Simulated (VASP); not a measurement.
# VOs (Pm-3m) in VASP: single point with LDA

Aim: the single point of VOs with LDA.

All numbers are computed with VASP 6.6.1; they aren't measurements. Logs are shortened: lines on timing, memory, paths and dates and some standing lists are left out, and cuts for length are marked.

## 1. The cell of the first run

Symmetry: Pm-3m, No. 221, cubic system. Conventional cell: a = 3.017 Å, b = 3.017 Å, c = 3.017 Å, α = 90.00°, β = 90.00°, γ = 90.00°. Within 3.4 Å of V (site symmetry m-3m) lie 8 Os at 2.61 Å and 6 V at 3.02 Å. Within 3.4 Å of Os (site symmetry m-3m) lie 8 V at 2.61 Å and 6 Os at 3.02 Å.

## 2. Single point, LDA, collinear spin, ferromagnetic start

Contents of INCAR:

```
SYSTEM = VOs
ALGO = Normal ; EDIFF = 1E-6
ENCUT = 600 ; GGA_COMPAT = .False.
ISIF = 2 ; ISMEAR = -1
ISPIN = 2 ; LASPH = .True.
LCHARG = .False. ; LMAXMIX = 4
LORBIT = 11 ; LREAL = .False.
LWAVE = .False. ; MAGMOM = 2 0
NBANDS = 22 ; NELM = 200
PREC = Accurate ; SIGMA = 0.03
```

Contents of KPOINTS:

```
k-points
0
Gamma
  12 12 12
  0 0 0
```

Contents of POSCAR:

```
VOs
1.0
    3.0165735900      0.0000000000      0.0000000000
    0.0000000000      3.0165735900      0.0000000000
    0.0000000000      0.0000000000      3.0165735900
V Os
1 1
Direct
    0.0000000000      0.0000000000      0.0000000000
    0.5000000000      0.5000000000      0.5000000000
```

Potentials or basis: VASP PAW LDA potentials, release 64 (V_sv, Os).

Run with:

```sh
$ cat potpaw_LDA.64/V_sv/POTCAR potpaw_LDA.64/Os/POTCAR > POTCAR
$ mpirun -np 1 vasp_std > vasp.out
```

OUTCAR:

```text
SYSTEM = VOs
   EDIFF = 1E-6
   ENCUT = 600
   ISIF = 2
   ISMEAR = -1
   ISPIN = 2
   LASPH = .True.
   LORBIT = 11
   LREAL = .False.
   NELM = 200
   PREC = Accurate

 ion  position               nearest neighbor table
   1  0.000  0.000  0.000-   2 2.61   2 2.61   2 2.61   2 2.61   2 2.61   2 2.61   2 2.61   2 2.61

   2  0.500  0.500  0.500-   1 2.61   1 2.61   1 2.61   1 2.61   1 2.61   1 2.61   1 2.61   1 2.61

  LATTYP: Found a simple cubic cell.
 ALAT       =     3.0165735900

  Lattice vectors:

 A1 = (   3.0165735900,   0.0000000000,   0.0000000000)
 A2 = (   0.0000000000,   3.0165735900,   0.0000000000)
 A3 = (   0.0000000000,   0.0000000000,   3.0165735900)

Analysis of symmetry for initial positions (statically):
=====================================================================
 Subroutine PRICEL returns:
 Original cell was already a primitive cell.

 Routine SETGRP: Setting up the symmetry group for a
 simple cubic supercell.

 Subroutine GETGRP returns: Found 48 space group operations
 (whereof 48 operations were pure point group operations)
 out of a pool of 48 trial point group operations.

The static configuration has the point symmetry O_h .

Analysis of symmetry for dynamics (positions and initial velocities):
=====================================================================
 Subroutine PRICEL returns:
 Original cell was already a primitive cell.

 Routine SETGRP: Setting up the symmetry group for a
 simple cubic supercell.

 Subroutine GETGRP returns: Found 48 space group operations
 (whereof 48 operations were pure point group operations)
 out of a pool of 48 trial point group operations.

The dynamic configuration has the point symmetry O_h .

Analysis of structural, dynamic, and magnetic symmetry:
=====================================================================
 Subroutine PRICEL returns:
 Original cell was already a primitive cell.

 Routine SETGRP: Setting up the symmetry group for a
 simple cubic supercell.

 Subroutine GETGRP returns: Found 48 space group operations
 (whereof 48 operations were pure point group operations)
 out of a pool of 48 trial point group operations.

The overall configuration has the point symmetry O_h .

 Subroutine INISYM returns: Found 48 space group operations
 (whereof 48 operations are pure point group operations),
 and found     1 'primitive' translations

----------------------------------------------------------------------------------------

                                     Primitive cell

  volume of cell :      27.4500

  direct lattice vectors                    reciprocal lattice vectors
     3.016573590  0.000000000  0.000000000     0.331501941  0.000000000  0.000000000
     0.000000000  3.016573590  0.000000000     0.000000000  0.331501941  0.000000000
     0.000000000  0.000000000  3.016573590     0.000000000  0.000000000  0.331501941

  length of vectors
     3.016573590  3.016573590  3.016573590     0.331501941  0.331501941  0.331501941

  position of ions in fractional coordinates (direct lattice)
     0.000000000  0.000000000  0.000000000
     0.500000000  0.500000000  0.500000000

  ion indices of the primitive-cell ions
   primitive index   ion index
                 1           1
                 2           2

----------------------------------------------------------------------------------------

 KPOINTS: k-points

Automatic generation of k-mesh.
 Grid dimensions read from file:
 generate k-points for:   12   12   12

 Generating k-lattice:

  Cartesian coordinates                     Fractional coordinates (reciprocal lattice)
     0.027625162  0.000000000  0.000000000     0.083333333  0.000000000  0.000000000
     0.000000000  0.027625162  0.000000000     0.000000000  0.083333333  0.000000000
     0.000000000  0.000000000  0.027625162     0.000000000  0.000000000  0.083333333

  Length of vectors
     0.027625162  0.027625162  0.027625162

  Shift w.r.t. Gamma in fractional coordinates (k-lattice)
     0.000000000  0.000000000  0.000000000

 Subroutine IBZKPT returns following result:
 ===========================================

 Found     84 irreducible k-points:

 Following reciprocal coordinates:
            Coordinates               Weight
  0.000000  0.000000  0.000000      1.000000
  0.083333  0.000000  0.000000      6.000000
  0.166667  0.000000  0.000000      6.000000
  0.250000  0.000000  0.000000      6.000000
  0.333333  0.000000  0.000000      6.000000
  0.416667  0.000000  0.000000      6.000000
[... 16 lines left out ...]
  0.333333  0.333333  0.000000     12.000000
  0.416667  0.333333  0.000000     24.000000
 [... further k-points ...]
   k-points           NKPTS =     84   k-points in BZ     NKDIM =     84   number of bands    NBANDS=     22
   number of dos      NEDOS =    301   number of ions     NIONS =      2
   total plane-waves  NPLWV =  13824
   dimension x,y,z NGX =    24 NGY =   24 NGZ =   24
   dimension x,y,z NGXF=    48 NGYF=   48 NGZF=   48
   ions per type =               1   1
   NGX,Y,Z   is equivalent  to a cutoff of  13.23, 13.23, 13.23 a.u.
   NGXF,Y,Z  is equivalent  to a cutoff of  26.45, 26.45, 26.45 a.u.
 SYSTEM =  VOs
   PREC   = accura    normal or accurate (medium, high low for compatibility)
   ISTART =      0    job   : 0-new  1-cont  2-samecut
   ICHARG =      2    charge: 1-file 2-atom 10-const
   ISPIN  =      2    spin polarized calculation?
   LNONCOLLINEAR =      F non collinear calculations
   LSORBIT =      F    spin-orbit coupling
   LASPH  =      T    aspherical Exc in radial PAW
   ENCUT  =  600.0 eV  44.10 Ry    6.64 a.u.   6.02  6.02  6.02*2*pi/ulx,y,z
   NELM   =    200;   NELMIN=  2; NELMDL= -5     # of ELM steps
   EDIFF  = 0.1E-05   stopping-criterion for ELM
   LREAL  =      F    real-space projection
   EDIFFG = 0.1E-04   stopping-criterion for IOM
   NSW    =      0    number of steps for IOM
   IBRION =     -1    ionic relax: 0-MD 1-quasi-New 2-CG
   NFREE  =      0    steps in history (QN), initial steepest desc. (CG)
   ISIF   =      2    stress and relaxation
   ISYM   =      2    0-nonsym 1-usesym 2-fastsym
   POTIM  = 0.5000    time-step for ionic-motion
   TEBEG  =    0.0;   TEEND  =   0.0 temperature during run
   PSTRESS=    0.0 pullay stress
   NELECT =      21.0000    total number of electrons
   NUPDOWN=      -1.0000    fix difference up-down
   EMIN   =  10.00;   EMAX   =-10.00  energy-range for DOS
   EFERMI =   0.00;   METHOD = LEGACY
   ISMEAR =    -1;   SIGMA  =   0.03  broadening in eV -4-tet -1-fermi 0-gaus
   EFERMI_NEDOS =   21; number of points for ismear=-14 and -15
   IALGO  =     38    algorithm
   IMIX   =      4    mixing-type and parameters
     AMIX     =   0.40;   BMIX     =  1.00
     AMIX_MAG =   1.60;   BMIX_MAG =  1.00
  volume/ion in A,a.u.               =      13.72        92.62
  Fermi-wavevector in a.u.,A,eV,Ry     =   1.497272  2.829434 30.501855  2.241823
  Thomas-Fermi vector in A             =   2.609181
   LORBIT       =     11    0 simple, 1 ext, 2 COOP (PROOUT), +10 PAW based schemes
   GGA     = CA    functional components
   LHFCALC =     F    Hartree Fock is set to
   AEXX    =    0.0000 exact exchange contribution
   IVDW    =     0    specifies the selected vdW correction
   LEPSILON=     F    determine dielectric tensor
   LRPA    =     F    only Hartree local field effects (RPA)
 spin polarized calculation
  energy-cutoff  :      600.00
  volume of cell :       27.45
 maximum number of plane-waves:       938
   NGX = 13   NGY = 13   NGZ = 13

 number of electron      20.9999994 magnetization       0.0065305

 Free energy of the ion-electron system (eV)
  ---------------------------------------------------
  ext. energy  EPLUGINS =         0.00000000
  ---------------------------------------------------
  free energy    TOTEN  =       -22.99763519 eV

  energy without entropy =      -22.98961338  energy(sigma->0) =      -22.99362428

 E-fermi :   9.9876     XC(G=0): -13.7411

 val. band max:        9.9843348152   @ k =   0.3333   0.0833   0.0000
 cond. band min:       9.9898634605   @ k =   0.3333   0.0833   0.0000
 fundamental gap:      0.0055286453
 Fermi energy:         9.9875539542

 spin component 1

 k-point     1 :       0.0000    0.0000    0.0000
  band No.  band energies     occupation
      1     -54.1008      1.00000
      2     -28.2894      1.00000
      3     -28.2894      1.00000
      4     -28.2894      1.00000
      5       0.6023      1.00000
      6       3.8696      1.00000
[... 14 lines left out ...]
     21      27.9437      0.00000
     22      28.4553      0.00000
[... 552 lines left out ...]
  band No.  band energies     occupation
      1     -54.0735      1.00000
      2     -28.4284      1.00000
      3     -28.3944      1.00000
      4     -28.2737      1.00000
      5       3.7432      1.00000
      6       4.2941      1.00000
[... 14 lines left out ...]
     21      26.8071      0.00000
     22      29.3441      0.00000

 [... further k-points ...]

 spin component 2

 k-point     1 :       0.0000    0.0000    0.0000
  band No.  band energies     occupation
      1     -54.0945      1.00000
      2     -28.2832      1.00000
      3     -28.2832      1.00000
      4     -28.2832      1.00000
      5       0.6034      1.00000
      6       3.8704      1.00000
[... 14 lines left out ...]
     21      27.9446      0.00000
     22      28.4567      0.00000
[... 552 lines left out ...]
  band No.  band energies     occupation
      1     -54.0671      1.00000
      2     -28.4223      1.00000
      3     -28.3882      1.00000
      4     -28.2675      1.00000
      5       3.7443      1.00000
      6       4.2951      1.00000
[... 14 lines left out ...]
     21      26.8089      0.00000
     22      29.3461      0.00000

 [... further k-points ...]

------------------------ aborting loop because EDIFF is reached ----------------------------------------

  FORCE on cell =-STRESS in cart. coord.  units (eV):
  Direction    XX          YY          ZZ          XY          YZ          ZX
  --------------------------------------------------------------------------------------
  -------------------------------------------------------------------------------------
  Total       -2.3580670     -2.3580670     -2.3580670      0.0000000      0.0000000     -0.0000000
  in kB     -137.6337547   -137.6337547   -137.6337547      0.0000000      0.0000000     -0.0000000
  external PRESSURE =    -137.6337547 kB  Pullay stress =       0.0000000 kB

 VOLUME and BASIS-vectors are now :
 -----------------------------------------------------------------------------
  energy-cutoff  :      600.00
  volume of cell :       27.45
      direct lattice vectors                 reciprocal lattice vectors
     3.016573590  0.000000000  0.000000000     0.331501941  0.000000000  0.000000000
     0.000000000  3.016573590  0.000000000     0.000000000  0.331501941  0.000000000
     0.000000000  0.000000000  3.016573590     0.000000000  0.000000000  0.331501941

 POSITION                                       TOTAL-FORCE (eV/Angst)
 -----------------------------------------------------------------------------------
      0.00000      0.00000      0.00000         0.000000      0.000000      0.000000
      1.50829      1.50829      1.50829         0.000000      0.000000      0.000000
 -----------------------------------------------------------------------------------
    total drift:                                0.000000      0.000000      0.000000

  FREE ENERGIE OF THE ION-ELECTRON SYSTEM (eV)
  ---------------------------------------------------
  free  energy   TOTEN  =       -22.9976351865 eV

  energy  without entropy=      -22.9896133797  energy(sigma->0) =      -22.99362428

 total charge

# of ion       s       p       d       tot
------------------------------------------
    1        2.319   6.282   3.055  11.656
    2        0.683   0.670   6.185   7.538
--------------------------------------------------
tot          3.003   6.952   9.240  19.194

 magnetization (x)

# of ion       s       p       d       tot
------------------------------------------
    1        0.000   0.000   0.006   0.006
    2       -0.000   0.000  -0.001  -0.001
--------------------------------------------------
tot          0.000   0.000   0.005   0.005
```

It used 77 s of CPU time on 1 thread of Intel Xeon 8481C, on a shared host.

Results:

* Free energy: -22.9976 eV
* Pressure: -13.8 GPa
* Net moment: 0.01 μB per cell
* Valence electrons inside the program's atomic spheres: V 11.66; Os 7.54

Levels at points of the mesh, in eV from the Fermi level:
Spin up:
| k point | band 6 | band 7 | band 8 | band 9 | band 10 | band 11 | band 12 | band 13 | band 14 | band 15 |
| --- | --- | --- | --- | --- | --- | --- | --- | --- | --- | --- |
| (0.00, 0.00, 0.00) | -6.12 | -6.12 | -2.09 | -2.09 | -2.09 | 0.76 | 0.76 | 2.54 | 2.54 | 2.54 |
| (0.50, 0.00, 0.00) | -4.39 | -4.15 | -2.28 | -2.28 | -1.93 | -0.56 | -0.51 | -0.51 | 0.56 | 1.65 |
| (0.50, 0.50, 0.00) | -6.24 | -3.97 | -3.97 | 0.37 | 0.37 | 0.39 | 0.80 | 0.91 | 1.41 | 3.09 |
| (0.50, 0.50, 0.50) | -4.55 | -4.55 | -2.37 | -2.37 | -2.37 | 0.92 | 0.92 | 1.47 | 1.47 | 7.14 |
Spin down:
| k point | band 8 | band 9 | band 10 | band 11 | band 12 | band 13 |
| --- | --- | --- | --- | --- | --- | --- |
| (0.00, 0.00, 0.00) | -2.09 | -2.09 | -2.09 | 0.76 | 0.76 | 2.55 |
| (0.50, 0.00, 0.00) | -2.28 | -2.28 | -1.93 | -0.56 | -0.51 | -0.51 |
| (0.50, 0.50, 0.00) | -3.97 | 0.38 | 0.38 | 0.39 | 0.79 | 0.92 |
| (0.50, 0.50, 0.50) | -2.37 | -2.37 | -2.37 | 0.92 | 0.92 | 1.48 |

Caveat: the cell stands under tension; the moments typed at the start vanished in this run; spin-orbit coupling is left out, which moves the levels of the heavy elements.
